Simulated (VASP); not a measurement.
# Zn (P6_3/mmc) in VASP: notebook

Zn is run at these levels: r2SCAN; tasks: single point.

Everything below comes from runs of VASP 6.6.1. Logs are shortened: lines on timing, memory, paths and dates and some standing lists are left out, and cuts for length are marked.

## (1) The cell of the first run

It takes space group P6_3/mmc (No. 194, hexagonal). Conventional cell: a = 2.400 Å, b = 2.400 Å, c = 7.840 Å, α = 90.00°, β = 90.00°, γ = 120.00°. Within 3.2 Å of Zn (site symmetry -3m) lie 12 Zn at 2.40 Å. Within 3.2 Å of Zn (site symmetry -6m2) lie 12 Zn at 2.40 Å.

## (2) Single point, r2SCAN

The input, POSCAR:

```
Zn
1.0
    2.3996133724      0.0000000000      0.0000000000
   -1.1998066862      2.0781261397      0.0000000000
    0.0000000000      0.0000000000      7.8400944294
Zn
4
Direct
    0.0000000000      0.0000000000      0.0000000000
    0.3333333333      0.6666666667      0.2500000000
    0.0000000000      0.0000000000      0.5000000000
    0.6666666667      0.3333333333      0.7500000000
```

The input, INCAR.step1:

```
PREC = Accurate
ENCUT = 520
ISMEAR = 0
SIGMA = 0.1
LREAL = F
LASPH = T
NELM = 60
NBANDS = 32
GGA = PE
ALGO = Normal
EDIFF = 1E-4
LWAVE = T
LCHARG = F
```

The input, INCAR.step2:

```
PREC = Accurate
ENCUT = 520
EDIFF = 1E-7
ISMEAR = 0
SIGMA = 0.1
LREAL = F
LASPH = T
NELM = 60
ALGO = Normal
ISIF = 2
LWAVE = F
LCHARG = T
METAGGA = R2SCAN
LMIXTAU = T
LELF = T
LVHAR = T
NBANDS = 32
ISTART = 1
```

The input, KPOINTS:

```
regular mesh
0
Gamma
  12 12 4
```

Potentials or basis: VASP PAW PBE potentials, release 64 (Zn).

Command:

```console
$ cat potpaw_PBE.64/Zn/POTCAR > POTCAR
$ cp INCAR.step1 INCAR
$ mpirun -np 1 vasp_std > vasp.out
$ cp INCAR.step2 INCAR
$ mpirun -np 1 vasp_std > vasp.out
```

OUTCAR:

```text
PREC = Accurate
   ENCUT = 520
   EDIFF = 1E-7
   ISMEAR = 0
   LREAL = F
   LASPH = T
   NELM = 60
   ISIF = 2
   METAGGA = R2SCAN
   ISTART = 1

 ion  position               nearest neighbor table
   1  0.000  0.000  0.000-   2 2.40   4 2.40   2 2.40   4 2.40   4 2.40   2 2.40
   2  0.333  0.667  0.250-   1 2.40   3 2.40   1 2.40   3 2.40   1 2.40   3 2.40
   3  0.000  0.000  0.500-   2 2.40   4 2.40   2 2.40   4 2.40   4 2.40   2 2.40
   4  0.667  0.333  0.750-   1 2.40   3 2.40   1 2.40   3 2.40   1 2.40   3 2.40

  LATTYP: Found a hexagonal cell.
 ALAT       =     2.3996133724
 C/A-ratio  =     3.2672323465

  Lattice vectors:

 A1 = (   2.3996133724,   0.0000000000,   0.0000000000)
 A2 = (  -1.1998066862,   2.0781261397,   0.0000000000)
 A3 = (   0.0000000000,   0.0000000000,   7.8400944294)

Analysis of symmetry for initial positions (statically):
=====================================================================
 Subroutine PRICEL returns:
 Original cell was already a primitive cell.

 Routine SETGRP: Setting up the symmetry group for a
 hexagonal supercell.

 Subroutine GETGRP returns: Found 24 space group operations
 (whereof 12 operations were pure point group operations)
 out of a pool of 24 trial point group operations.

The static configuration has the point symmetry D_3d.
 The point group associated with its full space group is D_6h.

Analysis of symmetry for dynamics (positions and initial velocities):
=====================================================================
 Subroutine PRICEL returns:
 Original cell was already a primitive cell.

 Routine SETGRP: Setting up the symmetry group for a
 hexagonal supercell.

 Subroutine GETGRP returns: Found 24 space group operations
 (whereof 12 operations were pure point group operations)
 out of a pool of 24 trial point group operations.

The dynamic configuration has the point symmetry D_3d.
 The point group associated with its full space group is D_6h.

 Subroutine INISYM returns: Found 24 space group operations
 (whereof 12 operations are pure point group operations),
 and found     1 'primitive' translations

----------------------------------------------------------------------------------------

                                     Primitive cell

  volume of cell :      39.0962

  direct lattice vectors                    reciprocal lattice vectors
     2.399613372  0.000000000  0.000000000     0.416733800  0.240601372  0.000000000
    -1.199806686  2.078126140  0.000000000     0.000000000  0.481202744  0.000000000
     0.000000000  0.000000000  7.840094429     0.000000000  0.000000000  0.127549484

  length of vectors
     2.399613372  2.399613372  7.840094429     0.481202744  0.481202744  0.127549484

  position of ions in fractional coordinates (direct lattice)
     0.000000000  0.000000000  0.000000000
     0.333333333  0.666666667  0.250000000
     0.000000000  0.000000000  0.500000000
     0.666666667  0.333333333  0.750000000

  ion indices of the primitive-cell ions
   primitive index   ion index
                 1           1
                 2           2
                 3           3
                 4           4

----------------------------------------------------------------------------------------

 KPOINTS: regular mesh

Automatic generation of k-mesh.
 Grid dimensions read from file:
 generate k-points for:   12   12    4

 Generating k-lattice:

  Cartesian coordinates                     Fractional coordinates (reciprocal lattice)
     0.034727817  0.020050114  0.000000000     0.083333333  0.000000000  0.000000000
     0.000000000  0.040100229  0.000000000     0.000000000  0.083333333  0.000000000
     0.000000000  0.000000000  0.031887371     0.000000000  0.000000000  0.250000000

  Length of vectors
     0.040100229  0.040100229  0.031887371

  Shift w.r.t. Gamma in fractional coordinates (k-lattice)
     0.000000000  0.000000000  0.000000000

 Subroutine IBZKPT returns following result:
 ===========================================

 Found     57 irreducible k-points:

 Following reciprocal coordinates:
            Coordinates               Weight
  0.000000  0.000000  0.000000      1.000000
  0.083333  0.000000  0.000000      6.000000
  0.166667 -0.000000  0.000000      6.000000
  0.250000  0.000000  0.000000      6.000000
  0.333333 -0.000000  0.000000      6.000000
  0.416667 -0.000000  0.000000      6.000000
[... 16 lines left out ...]
  0.250000  0.000000  0.250000     12.000000
  0.333333 -0.000000  0.250000     12.000000
 [... further k-points ...]
   k-points           NKPTS =     57   k-points in BZ     NKDIM =     57   number of bands    NBANDS=     32
   number of dos      NEDOS =    301   number of ions     NIONS =      4
   total plane-waves  NPLWV =  19440
   dimension x,y,z NGX =    18 NGY =   18 NGZ =   60
   dimension x,y,z NGXF=    36 NGYF=   36 NGZF=  120
   ions per type =               4
   NGX,Y,Z   is equivalent  to a cutoff of  12.47, 12.47, 12.72 a.u.
   NGXF,Y,Z  is equivalent  to a cutoff of  24.94, 24.94, 25.45 a.u.
 SYSTEM =  unknown system
   PREC   = accura    normal or accurate (medium, high low for compatibility)
   ISTART =      1    job   : 0-new  1-cont  2-samecut
   ICHARG =      0    charge: 1-file 2-atom 10-const
   ISPIN  =      1    spin polarized calculation?
   LNONCOLLINEAR =      F non collinear calculations
   LSORBIT =      F    spin-orbit coupling
   LASPH  =      T    aspherical Exc in radial PAW
   ENCUT  =  520.0 eV  38.22 Ry    6.18 a.u.   4.46  4.46 14.58*2*pi/ulx,y,z
   NELM   =     60;   NELMIN=  2; NELMDL=  0     # of ELM steps
   EDIFF  = 0.1E-06   stopping-criterion for ELM
   LREAL  =      F    real-space projection
   EDIFFG = 0.1E-05   stopping-criterion for IOM
   NSW    =      0    number of steps for IOM
   IBRION =     -1    ionic relax: 0-MD 1-quasi-New 2-CG
   NFREE  =      0    steps in history (QN), initial steepest desc. (CG)
   ISIF   =      2    stress and relaxation
   ISYM   =      2    0-nonsym 1-usesym 2-fastsym
   POTIM  = 0.5000    time-step for ionic-motion
   TEBEG  =    0.0;   TEEND  =   0.0 temperature during run
   PSTRESS=    0.0 pullay stress
   NELECT =      48.0000    total number of electrons
   NUPDOWN=      -1.0000    fix difference up-down
   EMIN   =  10.00;   EMAX   =-10.00  energy-range for DOS
   EFERMI =   0.00;   METHOD = LEGACY
   ISMEAR =     0;   SIGMA  =   0.10  broadening in eV -4-tet -1-fermi 0-gaus
   EFERMI_NEDOS =   21; number of points for ismear=-14 and -15
   IALGO  =     38    algorithm
   IMIX   =      4    mixing-type and parameters
     AMIX     =   0.40;   BMIX     =  1.00
     AMIX_MAG =   1.60;   BMIX_MAG =  1.00
  volume/ion in A,a.u.               =       9.77        65.96
  Fermi-wavevector in a.u.,A,eV,Ry     =   1.752981  3.312653 41.809896  3.072941
  Thomas-Fermi vector in A             =   2.823205
   LORBIT       =      0    0 simple, 1 ext, 2 COOP (PROOUT), +10 PAW based schemes
   METAGGA = R2SCAN    functional components
   LHFCALC =     F    Hartree Fock is set to
   AEXX    =    0.0000 exact exchange contribution
   IVDW    =     0    specifies the selected vdW correction
   LEPSILON=     F    determine dielectric tensor
   LRPA    =     F    only Hartree local field effects (RPA)
 non-spin polarized calculation
 Gauss-broadening in eV      SIGMA  =   0.10
  energy-cutoff  :      520.00
  volume of cell :       39.10
 maximum number of plane-waves:      1091
 NGX is ok and might be reduce to    18

 number of electron      47.9999989 magnetization

 Free energy of the ion-electron system (eV)
  ---------------------------------------------------
  ext. energy  EPLUGINS =         0.00000000
  ---------------------------------------------------
  free energy    TOTEN  =       -32.19032840 eV

  energy without entropy =      -32.18903175  energy(sigma->0) =      -32.18968008

 E-fermi :   7.5357     XC(G=0): -15.6068

 val. band max:        7.5092799988   @ k =   0.3333  -0.0000   0.0000
 cond. band min:       7.5925015273   @ k =   0.2500   0.0000   0.0000
 fundamental gap:      0.0832215286
 Fermi energy:         7.5356943712

 k-point     1 :       0.0000    0.0000    0.0000
  band No.  band energies     occupation
      1      -8.2928      2.00000
      2      -5.9138      2.00000
      3      -5.8855      2.00000
      4      -4.5930      2.00000
      5      -2.8655      2.00000
      6      -2.8340      2.00000
[... 24 lines left out ...]
     31      29.1994      0.00000
     32      29.7864      0.00000

 k-point     2 :       0.0833    0.0000    0.0000
  band No.  band energies     occupation
      1      -8.0281      2.00000
      2      -5.6893      2.00000
      3      -5.6624      2.00000
      4      -4.4666      2.00000
      5      -3.0225      2.00000
      6      -2.9660      2.00000
[... 24 lines left out ...]
     31      26.4864      0.00000
     32      27.9548      0.00000

 k-point     3 :       0.1667   -0.0000    0.0000
  band No.  band energies     occupation
      1      -7.2594      2.00000
      2      -5.0943      2.00000
      3      -5.0735      2.00000
      4      -4.1569      2.00000
      5      -3.2796      2.00000
      6      -3.1615      2.00000
[... 24 lines left out ...]
     31      23.7850      0.00000
     32      26.2778      0.00000

 k-point     4 :       0.2500    0.0000    0.0000
  band No.  band energies     occupation
      1      -6.0984      2.00000
      2      -4.5011      2.00000
      3      -4.4915      2.00000
      4      -3.9217      2.00000
      5      -3.3917      2.00000
      6      -3.3620      2.00000
[... 654 lines left out ...]
     31      23.9777      0.00000
     32      25.4912      0.00000

 k-point    23 :       0.2500    0.0000    0.2500
  band No.  band energies     occupation
      1      -5.9691      2.00000
      2      -5.0662      2.00000
      3      -4.0674      2.00000
      4      -3.8834      2.00000
      5      -3.5147      2.00000
      6      -3.3170      2.00000
[... 24 lines left out ...]
     31      21.9429      0.00000
     32      23.2457      0.00000

 k-point    24 :       0.3333   -0.0000    0.2500
  band No.  band energies     occupation
      1      -4.8904      2.00000
      2      -4.5473      2.00000
      3      -4.1792      2.00000
      4      -3.9585      2.00000
      5      -3.7105      2.00000
      6      -3.6243      2.00000
[... 24 lines left out ...]
     31      20.1405      0.00000
     32      21.8297      0.00000

 [... further k-points ...]

------------------------ aborting loop because EDIFF is reached ----------------------------------------

  FORCE on cell =-STRESS in cart. coord.  units (eV):
  Direction    XX          YY          ZZ          XY          YZ          ZX
  --------------------------------------------------------------------------------------
  -------------------------------------------------------------------------------------
  Total       21.4240756     21.4240756     20.8012331     -0.0000000     -0.0000000      0.0000000
  in kB      877.9670197    877.9670196    852.4426910     -0.0000000     -0.0000000      0.0000000
  external PRESSURE =     869.4589101 kB  Pullay stress =       0.0000000 kB

 VOLUME and BASIS-vectors are now :
 -----------------------------------------------------------------------------
  energy-cutoff  :      520.00
  volume of cell :       39.10
      direct lattice vectors                 reciprocal lattice vectors
     2.399613372  0.000000000  0.000000000     0.416733800  0.240601372  0.000000000
    -1.199806686  2.078126140  0.000000000     0.000000000  0.481202744  0.000000000
     0.000000000  0.000000000  7.840094429     0.000000000  0.000000000  0.127549484

 POSITION                                       TOTAL-FORCE (eV/Angst)
 -----------------------------------------------------------------------------------
      0.00000      0.00000      0.00000        -0.000000      0.000000      0.000000
     -0.00000      1.38542      1.96002        -0.000000     -0.000000     -0.000000
      0.00000      0.00000      3.92005        -0.000000      0.000000      0.000000
      1.19981      0.69271      5.88007         0.000000      0.000000      0.000000
 -----------------------------------------------------------------------------------
    total drift:                                0.000000     -0.000000      0.000000

  FREE ENERGIE OF THE ION-ELECTRON SYSTEM (eV)
  ---------------------------------------------------
  free  energy   TOTEN  =       -32.1903284027 eV

  energy  without entropy=      -32.1890317474  energy(sigma->0) =      -32.18968008
```

Wall time 19 min (1 thread of AMD EPYC, shared host); peak memory 0.16 GiB.

Results:

- Free energy: -32.1903 eV
- Pressure: 86.9 GPa
- Band gap on the k mesh: zero (bands 24 and 25 overlap by 2.60 eV)

Stress tensor (GPa, compression positive):
```
87.80  0.00  0.00
 0.00 87.80  0.00
 0.00  0.00 85.24
```

Caveat: the cell stands under pressure; the PAW data sets were made with another functional, which shifts forces and pressure a little.

## (3) Single point, r2SCAN

This run uses another cell than the first one, of 14.14 Å³/atom.

The input, POSCAR:

```
Zn
1.0
    2.7393513987      0.0000000000      0.0000000000
   -1.3696756994      2.3723479012      0.0000000000
    0.0000000000      0.0000000000      8.7031267641
Zn
4
Direct
    0.0000000000      0.0000000000      0.0000000000
    0.3333333333      0.6666666667      0.2500000000
    0.0000000000      0.0000000000      0.5000000000
    0.6666666667      0.3333333333      0.7500000000
```

The input, INCAR.step1:

```
SYSTEM = Zn
PREC = Accurate
ENCUT = 520
ISMEAR = 0
SIGMA = 0.1
LREAL = .FALSE.
LASPH = .TRUE.
NELM = 60
NBANDS = 32
GGA = PE
ALGO = Normal
EDIFF = 1E-4
LWAVE = .TRUE.
LCHARG = .FALSE.
```

The input, INCAR.step2:

```
SYSTEM = Zn
PREC = Accurate
ENCUT = 520
EDIFF = 1E-7
ISMEAR = 0
SIGMA = 0.1
LREAL = .FALSE.
LASPH = .TRUE.
NELM = 60
ALGO = Normal
ISIF = 2
LWAVE = .FALSE.
LCHARG = .TRUE.
METAGGA = R2SCAN
LMIXTAU = .TRUE.
LELF = .TRUE.
LVHAR = .TRUE.
NBANDS = 32
ISTART = 1
```

The input, KPOINTS:

```
regular mesh
0
G
  12 12 4
  0 0 0
```

Potentials or basis: VASP PAW PBE potentials, release 64 (Zn).

Command:

```console
$ cat potpaw_PBE.64/Zn/POTCAR > POTCAR
$ cp INCAR.step1 INCAR
$ mpirun -np 1 vasp_std > vasp.out
$ cp INCAR.step2 INCAR
$ mpirun -np 1 vasp_std > vasp.out
```

Wall time 25 min (1 thread of AMD EPYC, shared host); peak memory 0.19 GiB.

The run converged. Its results:

```yaml
Free_energy: -35.5090 eV
Pressure: 0.7 GPa
Band_gap_on_the_k_mesh: zero (bands 24 and 25 overlap by 2.57 eV)
```

Stress tensor (GPa, compression positive):
```
0.79 0.00 0.00
0.00 0.79 0.00
0.00 0.00 0.42
```

Levels at points of the mesh, in eV from the Fermi level:
```
           k point  band 22  band 23  band 24  band 25  band 26  band 27
(0.00, 0.00, 0.00)    -7.50    -7.50    -3.32    -0.92     8.65     8.65
(0.50, 0.00, 0.00)    -3.38    -2.46    -2.35    -0.39    -0.27     4.57
(0.00, 0.00, 0.50)    -7.57    -6.09    -6.09     2.92     2.92    15.24
(0.50, 0.00, 0.50)    -3.48    -2.78    -2.78     0.81     0.81     2.29
```

Caveat: the PAW data sets were made with another functional, which shifts forces and pressure a little.

The gap in the log of VASP goes by the Fermi energy; the results here count the filled bands.